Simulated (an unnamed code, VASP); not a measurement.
## Ru in VASP and in the unnamed code

```
CELL_PARAMETERS angstrom
-3.27122 3.27122 3.27122
3.27122 -3.27122 3.27122
3.27122 3.27122 -3.27122
ATOMIC_POSITIONS crystal
Ru 0.23032 0.23032 0.23032
Ru 0.50000 0.00000 0.26968
Ru 0.26968 0.50000 0.00000
Ru 0.00000 0.26968 0.50000
Ru 0.76968 0.76968 0.76968
Ru 0.50000 0.00000 0.73032
Ru 0.73032 0.50000 0.00000
Ru 0.00000 0.73032 0.50000
```

Alike in both runs: task relaxation of cell and atoms; functional PBE; k mesh 8 × 8 × 8; occupations gaussian, width 0.1 eV; no spin polarisation.

|  | VASP | unnamed code |
| --- | --- | --- |
| version | VASP 6.6.1 | unnamed code |
| potentials or method | VASP PAW PBE potentials, release 64 (Ru_pv) | scalar-relativistic, plane waves, PAW |
| plane-wave cutoff (eV) | 500 | 420 |
| valence electrons in the cell | 112 | 128 |

|  | VASP | unnamed code | unnamed code less VASP |
| --- | --- | --- | --- |
| gap on the k mesh at the Fermi level, each at its own relaxed structure (eV) | none | none | - |
| relaxed volume (Å³/atom) | 17.54 | 17.49 | -0.047 |
| relaxed length of the cell vector where the two differ most in proportion (Å) | 5.670 | 5.665 | -0.0051 |

A gap of «none» marks a metal or a gap that the smearing closes. VASP's potentials hold 112 valence electrons a cell and the unnamed code's 128, so a difference there can come from the potentials and not from the codes.

Wall times: PBE cell relaxation in the unnamed code, 2 min on one thread (processor not recorded). Each time covers all that its run computed. Some hosts were shared with other jobs. The unnamed code was a development build.
